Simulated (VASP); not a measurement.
# PbS (Fm-3m) in VASP: further runs

Runs on PbS. Level: LDA. Tasks: single point, relaxation of the atoms.

Everything below comes from runs of VASP 6.6.1. Logs are shortened: lines on timing, memory, paths and dates and some standing lists are left out, and cuts for length are marked.

## Step 1: The cell of the first run

The structure is cubic, space group Fm-3m (No. 225). Conventional cell: a = 5.788 Å, b = 5.788 Å, c = 5.788 Å, α = 90.00°, β = 90.00°, γ = 90.00°. Pb (site symmetry m-3m) has 6 S at 2.89 Å within 3.8 Å. S (site symmetry m-3m) has 6 Pb at 2.89 Å within 3.8 Å.

## Step 2: Single point, LDA (strained cell)

INCAR

```
SYSTEM = PbS
PREC     = Accurate       ! precision mode
ENCUT    = 500            ! plane-wave cutoff, eV
EDIFF    = 1E-6           ! SCF threshold, eV
ISMEAR   = 0              ! smearing method
SIGMA    = 0.01           ! smearing width, eV
LREAL    = .FALSE.        ! projectors in reciprocal space
LASPH    = .TRUE.         ! aspherical terms in the spheres
NELM     = 120            ! most SCF steps
ALGO     = Normal         ! electronic algorithm
ISIF     = 2              ! what is computed and relaxed
LWAVE    = .FALSE.        ! write WAVECAR
LCHARG   = .TRUE.         ! write CHGCAR
LELF     = .TRUE.         ! ELF
LVHAR    = .TRUE.       
NBANDS   = 17             ! bands
GGA_COMPAT= .FALSE.
```

KPOINTS

```
Automatic mesh
0
G
  10 10 10
  0 0 0
```

POSCAR

```
PbS
1.0
    0.0000000000      2.8939215861      2.8939215861
    2.8939215861      0.0000000000      2.8939215861
    2.8939215861      2.8939215861      0.0000000000
Pb S
1 1
Direct
    0.0000000000      0.0000000000      0.0000000000
    0.5000000000      0.5000000000      0.5000000000
```

Potentials or basis: VASP PAW LDA potentials, release 64 (Pb_d, S).

Command:

```sh
$ cat potpaw_LDA.64/Pb_d/POTCAR potpaw_LDA.64/S/POTCAR > POTCAR
$ mpirun -np 1 vasp_std > vasp.out
```

OUTCAR:

```text
SYSTEM = PbS
   PREC = Accurate
   ENCUT = 500
   EDIFF = 1E-6
   ISMEAR = 0
   LREAL = .FALSE.
   LASPH = .TRUE.
   NELM = 120
   ISIF = 2

 ion  position               nearest neighbor table
   1  0.000  0.000  0.000-   2 2.89   2 2.89   2 2.89   2 2.89   2 2.89   2 2.89
   2  0.500  0.500  0.500-   1 2.89   1 2.89   1 2.89   1 2.89   1 2.89   1 2.89

  LATTYP: Found a face centered cubic cell.
 ALAT       =     5.7878431722

  Lattice vectors:

 A1 = (   0.0000000000,   2.8939215861,   2.8939215861)
 A2 = (   2.8939215861,   0.0000000000,   2.8939215861)
 A3 = (   2.8939215861,   2.8939215861,   0.0000000000)

Analysis of symmetry for initial positions (statically):
=====================================================================
 Subroutine PRICEL returns:
 Original cell was already a primitive cell.

 Routine SETGRP: Setting up the symmetry group for a
 face centered cubic supercell.

 Subroutine GETGRP returns: Found 48 space group operations
 (whereof 48 operations were pure point group operations)
 out of a pool of 48 trial point group operations.

The static configuration has the point symmetry O_h .

Analysis of symmetry for dynamics (positions and initial velocities):
=====================================================================
 Subroutine PRICEL returns:
 Original cell was already a primitive cell.

 Routine SETGRP: Setting up the symmetry group for a
 face centered cubic supercell.

 Subroutine GETGRP returns: Found 48 space group operations
 (whereof 48 operations were pure point group operations)
 out of a pool of 48 trial point group operations.

The dynamic configuration has the point symmetry O_h .

 Subroutine INISYM returns: Found 48 space group operations
 (whereof 48 operations are pure point group operations),
 and found     1 'primitive' translations

----------------------------------------------------------------------------------------

                                     Primitive cell

  volume of cell :      48.4719

  direct lattice vectors                    reciprocal lattice vectors
     0.000000000  2.893921586  2.893921586    -0.172775932  0.172775932  0.172775932
     2.893921586  0.000000000  2.893921586     0.172775932 -0.172775932  0.172775932
     2.893921586  2.893921586  0.000000000     0.172775932  0.172775932 -0.172775932

  length of vectors
     4.092623156  4.092623156  4.092623156     0.299256693  0.299256693  0.299256693

  position of ions in fractional coordinates (direct lattice)
     0.000000000  0.000000000  0.000000000
     0.500000000  0.500000000  0.500000000

  ion indices of the primitive-cell ions
   primitive index   ion index
                 1           1
                 2           2

----------------------------------------------------------------------------------------

 KPOINTS: Automatic mesh

Automatic generation of k-mesh.
 Grid dimensions read from file:
 generate k-points for:   10   10   10

 Generating k-lattice:

  Cartesian coordinates                     Fractional coordinates (reciprocal lattice)
    -0.017277593  0.017277593  0.017277593     0.100000000  0.000000000  0.000000000
     0.017277593 -0.017277593  0.017277593     0.000000000  0.100000000  0.000000000
     0.017277593  0.017277593 -0.017277593     0.000000000  0.000000000  0.100000000

  Length of vectors
     0.029925669  0.029925669  0.029925669

  Shift w.r.t. Gamma in fractional coordinates (k-lattice)
     0.000000000  0.000000000  0.000000000

 Subroutine IBZKPT returns following result:
 ===========================================

 Found     47 irreducible k-points:

 Following reciprocal coordinates:
            Coordinates               Weight
  0.000000  0.000000  0.000000      1.000000
  0.100000  0.000000  0.000000      8.000000
  0.200000  0.000000  0.000000      8.000000
  0.300000  0.000000  0.000000      8.000000
  0.400000  0.000000  0.000000      8.000000
  0.500000  0.000000  0.000000      4.000000
[... 16 lines left out ...]
  0.300000  0.300000  0.000000      6.000000
  0.400000  0.300000  0.000000     24.000000
 [... further k-points ...]
   k-points           NKPTS =     47   k-points in BZ     NKDIM =     47   number of bands    NBANDS=     17
   number of dos      NEDOS =    301   number of ions     NIONS =      2
   total plane-waves  NPLWV =  27000
   dimension x,y,z NGX =    30 NGY =   30 NGZ =   30
   dimension x,y,z NGXF=    60 NGYF=   60 NGZF=   60
   ions per type =               1   1
   NGX,Y,Z   is equivalent  to a cutoff of  12.19, 12.19, 12.19 a.u.
   NGXF,Y,Z  is equivalent  to a cutoff of  24.37, 24.37, 24.37 a.u.
 SYSTEM =  PbS
   PREC   = accura    normal or accurate (medium, high low for compatibility)
   ISTART =      0    job   : 0-new  1-cont  2-samecut
   ICHARG =      2    charge: 1-file 2-atom 10-const
   ISPIN  =      1    spin polarized calculation?
   LNONCOLLINEAR =      F non collinear calculations
   LSORBIT =      F    spin-orbit coupling
   LASPH  =      T    aspherical Exc in radial PAW
   ENCUT  =  500.0 eV  36.75 Ry    6.06 a.u.   7.46  7.46  7.46*2*pi/ulx,y,z
   NELM   =    120;   NELMIN=  2; NELMDL= -5     # of ELM steps
   EDIFF  = 0.1E-05   stopping-criterion for ELM
   LREAL  =      F    real-space projection
   EDIFFG = 0.1E-04   stopping-criterion for IOM
   NSW    =      0    number of steps for IOM
   IBRION =     -1    ionic relax: 0-MD 1-quasi-New 2-CG
   NFREE  =      0    steps in history (QN), initial steepest desc. (CG)
   ISIF   =      2    stress and relaxation
   ISYM   =      2    0-nonsym 1-usesym 2-fastsym
   POTIM  = 0.5000    time-step for ionic-motion
   TEBEG  =    0.0;   TEEND  =   0.0 temperature during run
   PSTRESS=    0.0 pullay stress
   NELECT =      20.0000    total number of electrons
   NUPDOWN=      -1.0000    fix difference up-down
   EMIN   =  10.00;   EMAX   =-10.00  energy-range for DOS
   EFERMI =   0.00;   METHOD = LEGACY
   ISMEAR =     0;   SIGMA  =   0.01  broadening in eV -4-tet -1-fermi 0-gaus
   EFERMI_NEDOS =   21; number of points for ismear=-14 and -15
   IALGO  =     38    algorithm
   IMIX   =      4    mixing-type and parameters
     AMIX     =   0.40;   BMIX     =  1.00
     AMIX_MAG =   1.60;   BMIX_MAG =  1.00
  volume/ion in A,a.u.               =      24.24       163.55
  Fermi-wavevector in a.u.,A,eV,Ry     =   1.218769  2.303139 20.210066  1.485398
  Thomas-Fermi vector in A             =   2.354044
   LORBIT       =      0    0 simple, 1 ext, 2 COOP (PROOUT), +10 PAW based schemes
   GGA     = CA    functional components
   LHFCALC =     F    Hartree Fock is set to
   AEXX    =    0.0000 exact exchange contribution
   IVDW    =     0    specifies the selected vdW correction
   LEPSILON=     F    determine dielectric tensor
   LRPA    =     F    only Hartree local field effects (RPA)
 non-spin polarized calculation
 Gauss-broadening in eV      SIGMA  =   0.01
  energy-cutoff  :      500.00
  volume of cell :       48.47
 maximum number of plane-waves:      1249
 NGX is ok and might be reduce to    30

 number of electron      19.9999993 magnetization

 Free energy of the ion-electron system (eV)
  ---------------------------------------------------
  ext. energy  EPLUGINS =         0.00000000
  ---------------------------------------------------
  free energy    TOTEN  =        -9.98817555 eV

  energy without entropy =       -9.98817555  energy(sigma->0) =       -9.98817555

 E-fermi :   6.6676     XC(G=0): -10.3698

 val. band max:        6.6218831666   @ k =   0.5000   0.0000   0.0000
 cond. band min:       6.7081931762   @ k =   0.5000   0.0000   0.0000
 fundamental gap:      0.0863100096
 Fermi energy:         6.6675977943

 k-point     1 :       0.0000    0.0000    0.0000
  band No.  band energies     occupation
      1     -10.3157      2.00000
      2     -10.3157      2.00000
      3     -10.3157      2.00000
      4     -10.3095      2.00000
      5     -10.3095      2.00000
      6      -7.6624      2.00000
[... 9 lines left out ...]
     16      13.0642      0.00000
     17      14.8154      0.00000

 k-point     2 :       0.1000    0.0000    0.0000
  band No.  band energies     occupation
      1     -10.3156      2.00000
      2     -10.3156      2.00000
      3     -10.3153      2.00000
      4     -10.3079      2.00000
      5     -10.3079      2.00000
      6      -7.5644      2.00000
[... 9 lines left out ...]
     16      13.3477      0.00000
     17      15.7756      0.00000

 k-point     3 :       0.2000    0.0000    0.0000
  band No.  band energies     occupation
      1     -10.3257      2.00000
      2     -10.3257      2.00000
      3     -10.3146      2.00000
      4     -10.2930      2.00000
      5     -10.2930      2.00000
      6      -7.2810      2.00000
[... 9 lines left out ...]
     16      13.9472      0.00000
     17      17.5623      0.00000

 k-point     4 :       0.3000    0.0000    0.0000
  band No.  band energies     occupation
      1     -10.3390      2.00000
      2     -10.3390      2.00000
      3     -10.3144      2.00000
      4     -10.2739      2.00000
      5     -10.2739      2.00000
      6      -6.8544      2.00000
[... 9 lines left out ...]
     16      14.8223      0.00000
     17      19.2310      0.00000
[... 343 lines left out ...]
      1     -10.3511      2.00000
      2     -10.3351      2.00000
      3     -10.3082      2.00000
      4     -10.2850      2.00000
      5     -10.2733      2.00000
      6      -6.6916      2.00000
[... 9 lines left out ...]
     16      16.4870      0.00000
     17      16.8796      0.00000

 k-point    23 :       0.3000    0.3000    0.0000
  band No.  band energies     occupation
      1     -10.4361      2.00000
      2     -10.3395      2.00000
      3     -10.2865      2.00000
      4     -10.2624      2.00000
      5     -10.2624      2.00000
      6      -6.5188      2.00000
[... 9 lines left out ...]
     16      17.4166      0.00000
     17      17.5146      0.00000

 k-point    24 :       0.4000    0.3000    0.0000
  band No.  band energies     occupation
      1     -10.4661      2.00000
      2     -10.3398      2.00000
      3     -10.2890      2.00000
      4     -10.2537      2.00000
      5     -10.2485      2.00000
      6      -6.1529      2.00000
[... 9 lines left out ...]
     16      17.7300      0.00000
     17      18.2664      0.00000

 [... further k-points ...]
[... 5 lines left out ...]
  --------------------------------------------------------------------------------------
  -------------------------------------------------------------------------------------
  Total        0.6177757      0.6177757      0.6177757      0.0000000      0.0000000      0.0000000
  in kB       20.4197848     20.4197848     20.4197848      0.0000000      0.0000000      0.0000000
  external PRESSURE =      20.4197848 kB  Pullay stress =       0.0000000 kB

 VOLUME and BASIS-vectors are now :
 -----------------------------------------------------------------------------
  energy-cutoff  :      500.00
  volume of cell :       48.47
      direct lattice vectors                 reciprocal lattice vectors
     0.000000000  2.893921586  2.893921586    -0.172775932  0.172775932  0.172775932
     2.893921586  0.000000000  2.893921586     0.172775932 -0.172775932  0.172775932
     2.893921586  2.893921586  0.000000000     0.172775932  0.172775932 -0.172775932

 POSITION                                       TOTAL-FORCE (eV/Angst)
 -----------------------------------------------------------------------------------
      0.00000      0.00000      0.00000         0.000000     -0.000000     -0.000000
      2.89392      2.89392      2.89392         0.000000      0.000000      0.000000
 -----------------------------------------------------------------------------------
    total drift:                               -0.000000      0.000000      0.000000

  FREE ENERGIE OF THE ION-ELECTRON SYSTEM (eV)
  ---------------------------------------------------
  free  energy   TOTEN  =        -9.9881755483 eV

  energy  without entropy=       -9.9881755483  energy(sigma->0) =       -9.98817555
```

It took 55 s on 1 thread of Intel Xeon 8481C, shared host; peak memory 0.17 GiB.

What came out:

```yaml
Free_energy: -9.9882 eV
Pressure: 2.0 GPa
Band_gap_on_the_k_mesh: 0.09 eV
```

Levels at points of the mesh, in eV from the valence-band top:
```
           k point  band 7  band 8  band 9  band 10  band 11  band 12  band 13  band 14
(0.00, 0.00, 0.00)   -5.95   -2.55   -2.55    -2.55     5.28     5.28     5.28     6.44
(0.50, 0.00, 0.00)   -9.41   -2.08   -2.08     0.00     0.09     1.65     1.65     8.55
(0.50, 0.50, 0.00)   -7.42   -5.93   -3.98    -3.98     3.39     5.70     5.83     5.83
```

Caveat: the cell differs from its parent crystal (strained cell); spin-orbit coupling is left out, which moves the levels of the heavy elements. A k mesh can miss the band edges.

## Step 3: Single point, LDA

INCAR

```
SYSTEM = PbS
PREC = Accurate ; ENCUT = 500
EDIFF = 1E-6 ; ISMEAR = 0
SIGMA = 0.01 ; LREAL = .False.
LASPH = .True. ; NELM = 120
ALGO = Normal ; ISIF = 2
LWAVE = .False. ; LCHARG = .True.
GGA = CA ; LELF = .True.
LVHAR = .True. ; NBANDS = 17
GGA_COMPAT = .False.
```

KPOINTS

```
Automatic mesh
0
Gamma
  10 10 10
  0 0 0
```

POSCAR is that of step 2.

Potentials or basis: VASP PAW LDA potentials, release 64 (Pb_d, S).

Command:

```sh
$ cat potpaw_LDA.64/Pb_d/POTCAR potpaw_LDA.64/S/POTCAR > POTCAR
$ mpirun -np 1 vasp_std > vasp.out
```

Wall time 44 s (1 thread of Intel Xeon 8481C, shared host); peak memory 0.17 GiB.

Results (log left out):

```
Free energy            : -9.9882 eV
Pressure               : 2.0 GPa
Band gap on the k mesh : 0.09 eV
```

Levels at points of the mesh, in eV from the valence-band top:
```tsv
k point	band 6	band 7	band 8	band 9	band 10	band 11	band 12	band 13	band 14	band 15
(0.00, 0.00, 0.00)	-14.28	-5.95	-2.55	-2.55	-2.55	5.28	5.28	5.28	6.44	6.44
(0.50, 0.00, 0.00)	-12.80	-9.41	-2.08	-2.08	0.00	0.09	1.65	1.65	8.55	9.94
(0.50, 0.50, 0.00)	-12.22	-7.42	-5.93	-3.98	-3.98	3.39	5.70	5.83	5.83	11.24
```

Caveat: spin-orbit coupling is left out, which moves the levels of the heavy elements. A k mesh can miss the band edges.

[end of part 1 of 2]
